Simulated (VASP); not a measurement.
# Ge (P6_3/mmc) in VASP: single point with PBEsol

Aim: the single point of Ge with PBEsol.

All numbers are computed with VASP 6.6.1; they aren't measurements. Logs are shortened: lines on timing, memory, paths and dates and some standing lists are left out, and cuts for length are marked.

## (1) The cell of the first run

The structure is hexagonal, space group P6_3/mmc (No. 194). The conventional cell has a = 4.177 Å, b = 4.177 Å, c = 6.512 Å, α = 90.00°, β = 90.00°, γ = 120.00°. Within 3.3 Å of Ge (site symmetry 3m) lie 4 Ge at 2.49 to 2.53 Å.

This isn't the form of Ge at room conditions, which is diamond.

## (2) Single point, PBEsol (biaxial strain in the a-b plane: +4.5 %, then relaxed in part)

The input, INCAR:

```
SYSTEM = Ge
  ALGO = Normal
  EDIFF = 1E-6
  ENCUT = 520
  GGA = PS
  ISIF = 2
  ISMEAR = 0
  LASPH = .True.
  LCHARG = .True.
  LELF = .True.
  LREAL = .False.
  LVHAR = .True.
  LWAVE = .False.
  NBANDS = 36
  NELM = 100
  PREC = Accurate
  SIGMA = 0.1
```

The input, KPOINTS:

```
k-points
0
Gamma
  18 18 8
  0 0 0
```

The input, POSCAR:

```
Ge
1.0
    4.1768314156      0.0000000000      0.0000000000
   -2.0884157078      3.6172421132      0.0000000000
    0.0000000000      0.0000000000      6.5119028416
Ge
4
Direct
    0.6666666667      0.3333333333      0.0591351460
    0.3333333333      0.6666666667      0.5591351460
    0.6666666667      0.3333333333      0.4408648540
    0.3333333333      0.6666666667      0.9408648540
```

Potentials or basis: VASP PAW PBE potentials, release 64 (Ge_d).

On the command line:

```console
> cat potpaw_PBE.64/Ge_d/POTCAR > POTCAR
> mpirun -np 1 vasp_std > vasp.out
```

OUTCAR:

```text
SYSTEM = Ge
   EDIFF = 1E-6
   ENCUT = 520
   GGA = PS
   ISIF = 2
   ISMEAR = 0
   LASPH = .True.
   LREAL = .False.
   NELM = 100
   PREC = Accurate

 ion  position               nearest neighbor table
   1  0.667  0.333  0.059-   3 2.49   4 2.53   4 2.53   4 2.53
   2  0.333  0.667  0.559-   4 2.49   3 2.53   3 2.53   3 2.53
   3  0.667  0.333  0.441-   1 2.49   2 2.53   2 2.53   2 2.53
   4  0.333  0.667  0.941-   2 2.49   1 2.53   1 2.53   1 2.53

  LATTYP: Found a hexagonal cell.
 ALAT       =     4.1768314156
 C/A-ratio  =     1.5590533095

  Lattice vectors:

 A1 = (   4.1768314156,   0.0000000000,   0.0000000000)
 A2 = (  -2.0884157078,   3.6172421132,   0.0000000000)
 A3 = (   0.0000000000,   0.0000000000,   6.5119028416)

Analysis of symmetry for initial positions (statically):
=====================================================================
 Subroutine PRICEL returns:
 Original cell was already a primitive cell.

 Routine SETGRP: Setting up the symmetry group for a
 hexagonal supercell.

 Subroutine GETGRP returns: Found 24 space group operations
 (whereof 12 operations were pure point group operations)
 out of a pool of 24 trial point group operations.

The static configuration has the point symmetry D_3d.
 The point group associated with its full space group is D_6h.

Analysis of symmetry for dynamics (positions and initial velocities):
=====================================================================
 Subroutine PRICEL returns:
 Original cell was already a primitive cell.

 Routine SETGRP: Setting up the symmetry group for a
 hexagonal supercell.

 Subroutine GETGRP returns: Found 24 space group operations
 (whereof 12 operations were pure point group operations)
 out of a pool of 24 trial point group operations.

The dynamic configuration has the point symmetry D_3d.
 The point group associated with its full space group is D_6h.

 Subroutine INISYM returns: Found 24 space group operations
 (whereof 12 operations are pure point group operations),
 and found     1 'primitive' translations

----------------------------------------------------------------------------------------

                                     Primitive cell

  volume of cell :      98.3858

  direct lattice vectors                    reciprocal lattice vectors
     4.176831416  0.000000000  0.000000000     0.239415935  0.138226855  0.000000000
    -2.088415708  3.617242113  0.000000000     0.000000000  0.276453709  0.000000000
     0.000000000  0.000000000  6.511902842     0.000000000  0.000000000  0.153564945

  length of vectors
     4.176831416  4.176831416  6.511902842     0.276453709  0.276453709  0.153564945

  position of ions in fractional coordinates (direct lattice)
     0.666666667  0.333333333  0.059135146
     0.333333333  0.666666667  0.559135146
     0.666666667  0.333333333  0.440864854
     0.333333333  0.666666667  0.940864854

  ion indices of the primitive-cell ions
   primitive index   ion index
                 1           1
                 2           2
                 3           3
                 4           4

----------------------------------------------------------------------------------------

 KPOINTS: k-points

Automatic generation of k-mesh.
 Grid dimensions read from file:
 generate k-points for:   18   18    8

 Generating k-lattice:

  Cartesian coordinates                     Fractional coordinates (reciprocal lattice)
     0.013300885  0.007679270  0.000000000     0.055555556  0.000000000  0.000000000
     0.000000000  0.015358539  0.000000000     0.000000000  0.055555556  0.000000000
     0.000000000  0.000000000  0.019195618     0.000000000  0.000000000  0.125000000

  Length of vectors
     0.015358539  0.015358539  0.019195618

  Shift w.r.t. Gamma in fractional coordinates (k-lattice)
     0.000000000  0.000000000  0.000000000

 Subroutine IBZKPT returns following result:
 ===========================================

 Found    185 irreducible k-points:

 Following reciprocal coordinates:
            Coordinates               Weight
  0.000000  0.000000  0.000000      1.000000
  0.055556 -0.000000  0.000000      6.000000
  0.111111 -0.000000  0.000000      6.000000
  0.166667 -0.000000  0.000000      6.000000
  0.222222 -0.000000  0.000000      6.000000
  0.277778  0.000000  0.000000      6.000000
[... 16 lines left out ...]
  0.333333  0.111111  0.000000     12.000000
  0.388889  0.111111  0.000000     12.000000
 [... further k-points ...]
   k-points           NKPTS =    185   k-points in BZ     NKDIM =    185   number of bands    NBANDS=     36
   number of dos      NEDOS =    301   number of ions     NIONS =      4
   total plane-waves  NPLWV =  49152
   dimension x,y,z NGX =    32 NGY =   32 NGZ =   48
   dimension x,y,z NGXF=    64 NGYF=   64 NGZF=   96
   ions per type =               4
   NGX,Y,Z   is equivalent  to a cutoff of  12.74, 12.74, 12.25 a.u.
   NGXF,Y,Z  is equivalent  to a cutoff of  25.47, 25.47, 24.51 a.u.
 SYSTEM =  Ge
   PREC   = accura    normal or accurate (medium, high low for compatibility)
   ISTART =      0    job   : 0-new  1-cont  2-samecut
   ICHARG =      2    charge: 1-file 2-atom 10-const
   ISPIN  =      1    spin polarized calculation?
   LNONCOLLINEAR =      F non collinear calculations
   LSORBIT =      F    spin-orbit coupling
   LASPH  =      T    aspherical Exc in radial PAW
   ENCUT  =  520.0 eV  38.22 Ry    6.18 a.u.   7.77  7.77 12.11*2*pi/ulx,y,z
   NELM   =    100;   NELMIN=  2; NELMDL= -5     # of ELM steps
   EDIFF  = 0.1E-05   stopping-criterion for ELM
   LREAL  =      F    real-space projection
   EDIFFG = 0.1E-04   stopping-criterion for IOM
   NSW    =      0    number of steps for IOM
   IBRION =     -1    ionic relax: 0-MD 1-quasi-New 2-CG
   NFREE  =      0    steps in history (QN), initial steepest desc. (CG)
   ISIF   =      2    stress and relaxation
   ISYM   =      2    0-nonsym 1-usesym 2-fastsym
   POTIM  = 0.5000    time-step for ionic-motion
   TEBEG  =    0.0;   TEEND  =   0.0 temperature during run
   PSTRESS=    0.0 pullay stress
   NELECT =      56.0000    total number of electrons
   NUPDOWN=      -1.0000    fix difference up-down
   EMIN   =  10.00;   EMAX   =-10.00  energy-range for DOS
   EFERMI =   0.00;   METHOD = LEGACY
   ISMEAR =     0;   SIGMA  =   0.10  broadening in eV -4-tet -1-fermi 0-gaus
   EFERMI_NEDOS =   21; number of points for ismear=-14 and -15
   IALGO  =     38    algorithm
   IMIX   =      4    mixing-type and parameters
     AMIX     =   0.40;   BMIX     =  1.00
     AMIX_MAG =   1.60;   BMIX_MAG =  1.00
  volume/ion in A,a.u.               =      24.60       165.99
  Fermi-wavevector in a.u.,A,eV,Ry     =   1.356730  2.563848 25.044458  1.840716
  Thomas-Fermi vector in A             =   2.483708
   LORBIT       =      0    0 simple, 1 ext, 2 COOP (PROOUT), +10 PAW based schemes
   GGA     = PS    functional components
   LHFCALC =     F    Hartree Fock is set to
   AEXX    =    0.0000 exact exchange contribution
   IVDW    =     0    specifies the selected vdW correction
   LEPSILON=     F    determine dielectric tensor
   LRPA    =     F    only Hartree local field effects (RPA)
 non-spin polarized calculation
 Gauss-broadening in eV      SIGMA  =   0.10
  energy-cutoff  :      520.00
  volume of cell :       98.39
 maximum number of plane-waves:      2682
 NGX is ok and might be reduce to    32

 number of electron      56.0000013 magnetization

 Free energy of the ion-electron system (eV)
  ---------------------------------------------------
  ext. energy  EPLUGINS =         0.00000000
  ---------------------------------------------------
  free energy    TOTEN  =       -19.51064972 eV

  energy without entropy =      -19.50929998  energy(sigma->0) =      -19.50997485

 E-fermi :   3.9931     XC(G=0):  -9.7312

 val. band max:        3.9882193362   @ k =   0.0556  -0.0000   0.1250
 cond. band min:       4.0495967592   @ k =   0.0000   0.0000   0.1250
 fundamental gap:      0.0613774230
 Fermi energy:         3.9931225051

 k-point     1 :       0.0000    0.0000    0.0000
  band No.  band energies     occupation
      1     -20.5928      2.00000
      2     -20.5904      2.00000
      3     -20.5904      2.00000
      4     -20.5595      2.00000
      5     -20.5579      2.00000
      6     -20.5579      2.00000
[... 28 lines left out ...]
     35       8.4932      0.00000
     36       9.8595      0.00000

 k-point     2 :       0.0556   -0.0000    0.0000
  band No.  band energies     occupation
      1     -20.5941      2.00000
      2     -20.5932      2.00000
      3     -20.5913      2.00000
      4     -20.5592      2.00000
      5     -20.5582      2.00000
      6     -20.5563      2.00000
[... 28 lines left out ...]
     35       8.6164      0.00000
     36      10.0281      0.00000

 k-point     3 :       0.1111   -0.0000    0.0000
  band No.  band energies     occupation
      1     -20.6004      2.00000
      2     -20.5956      2.00000
      3     -20.5936      2.00000
      4     -20.5627      2.00000
      5     -20.5591      2.00000
      6     -20.5515      2.00000
[... 28 lines left out ...]
     35       8.9629      0.00000
     36      10.2361      0.00000

 k-point     4 :       0.1667   -0.0000    0.0000
  band No.  band energies     occupation
      1     -20.6069      2.00000
      2     -20.5986      2.00000
      3     -20.5964      2.00000
      4     -20.5672      2.00000
      5     -20.5598      2.00000
      6     -20.5475      2.00000
[... 28 lines left out ...]
     35       9.4828      0.00000
     36       9.8592      0.00000

 k-point     5 :       0.2222   -0.0000    0.0000
  band No.  band energies     occupation
      1     -20.6124      2.00000
      2     -20.6021      2.00000
      3     -20.5991      2.00000
      4     -20.5717      2.00000
      5     -20.5598      2.00000
      6     -20.5439      2.00000
[... 655 lines left out ...]
 k-point    22 :       0.2778    0.1111    0.0000
  band No.  band energies     occupation
      1     -20.6185      2.00000
      2     -20.6111      2.00000
      3     -20.6062      2.00000
      4     -20.5855      2.00000
      5     -20.5489      2.00000
      6     -20.5344      2.00000
[... 28 lines left out ...]
     35      10.0717      0.00000
     36      11.4018      0.00000

 k-point    23 :       0.3333    0.1111    0.0000
  band No.  band energies     occupation
      1     -20.6196      2.00000
      2     -20.6134      2.00000
      3     -20.6084      2.00000
      4     -20.5886      2.00000
      5     -20.5447      2.00000
      6     -20.5294      2.00000
[... 28 lines left out ...]
     35      10.4612      0.00000
     36      11.5471      0.00000

 k-point    24 :       0.3889    0.1111    0.0000
  band No.  band energies     occupation
      1     -20.6195      2.00000
      2     -20.6157      2.00000
      3     -20.6095      2.00000
      4     -20.5905      2.00000
      5     -20.5412      2.00000
      6     -20.5247      2.00000
[... 28 lines left out ...]
     35      11.1910      0.00000
     36      11.8608      0.00000

 [... further k-points ...]

------------------------ aborting loop because EDIFF is reached ----------------------------------------

  FORCE on cell =-STRESS in cart. coord.  units (eV):
  Direction    XX          YY          ZZ          XY          YZ          ZX
  --------------------------------------------------------------------------------------
  -------------------------------------------------------------------------------------
  Total       -3.8180922     -3.8180922     -0.0617216      0.0000000     -0.0000000      0.0000000
  in kB      -62.1762541    -62.1762541     -1.0051140      0.0000000     -0.0000000      0.0000000
  external PRESSURE =     -41.7858741 kB  Pullay stress =       0.0000000 kB

 VOLUME and BASIS-vectors are now :
 -----------------------------------------------------------------------------
  energy-cutoff  :      520.00
  volume of cell :       98.39
      direct lattice vectors                 reciprocal lattice vectors
     4.176831416  0.000000000  0.000000000     0.239415935  0.138226855  0.000000000
    -2.088415708  3.617242113  0.000000000     0.000000000  0.276453709  0.000000000
     0.000000000  0.000000000  6.511902842     0.000000000  0.000000000  0.153564945

 POSITION                                       TOTAL-FORCE (eV/Angst)
 -----------------------------------------------------------------------------------
      2.08842      1.20575      0.38508         0.000000     -0.000000      0.002220
     -0.00000      2.41149      3.64103         0.000000     -0.000000      0.002220
      2.08842      1.20575      2.87087        -0.000000      0.000000     -0.002220
     -0.00000      2.41149      6.12682         0.000000      0.000000     -0.002220
 -----------------------------------------------------------------------------------
    total drift:                               -0.000000     -0.000000     -0.000000

  FREE ENERGIE OF THE ION-ELECTRON SYSTEM (eV)
  ---------------------------------------------------
  free  energy   TOTEN  =       -19.5106497181 eV

  energy  without entropy=      -19.5092999825  energy(sigma->0) =      -19.50997485
```

Wall time 11 min (1 thread of Intel Xeon Platinum 8259CL at 2.50GHz (Skylake/Cascade Lake), shared host); peak memory 0.54 GiB.

Results:

| Quantity | Value |
| --- | --- |
| Free energy | -19.5106 eV |
| Pressure | -4.2 GPa |
| Band gap on the k mesh | zero (bands 28 and 29 overlap by 0.41 eV) |

Forces in eV/Å, atoms in the order of the input:
```
Ge   0.000  0.000  0.002
Ge   0.000  0.000  0.002
Ge   0.000  0.000 -0.002
Ge   0.000  0.000 -0.002
```

Stress tensor (GPa, compression positive):
```
-6.22  0.00  0.00
 0.00 -6.22  0.00
 0.00  0.00 -0.10
```

Levels at points of the mesh, in eV from the Fermi level:
| k point | band 24 | band 25 | band 26 | band 27 | band 28 | band 29 | band 30 | band 31 | band 32 | band 33 |
| --- | --- | --- | --- | --- | --- | --- | --- | --- | --- | --- |
| (0.00, 0.00, 0.00) | -1.51 | -1.51 | -0.78 | -0.53 | 0.17 | 0.17 | 0.22 | 2.15 | 2.15 | 3.28 |
| (0.50, 0.00, 0.00) | -6.32 | -4.08 | -2.89 | -2.40 | -1.18 | 0.37 | 1.67 | 3.75 | 3.90 | 4.84 |
| (0.00, 0.00, 0.50) | -4.36 | -0.86 | -0.86 | -0.86 | -0.86 | 0.16 | 0.16 | 3.26 | 3.26 | 3.26 |
| (0.50, 0.00, 0.50) | -7.47 | -2.20 | -2.20 | -1.99 | -1.99 | 0.64 | 0.64 | 2.31 | 2.31 | 6.16 |

Caveat: the cell differs from its parent crystal (biaxial strain in the a-b plane: +4.5 %, then relaxed in part); the stress differs along the axes, from -6 to -0 GPa; semilocal functionals underestimate gaps, and a narrow one can read as zero; the PAW data sets were made with another functional, which shifts forces and pressure a little.

The gap in the log of VASP goes by the Fermi energy; the results here count the filled bands.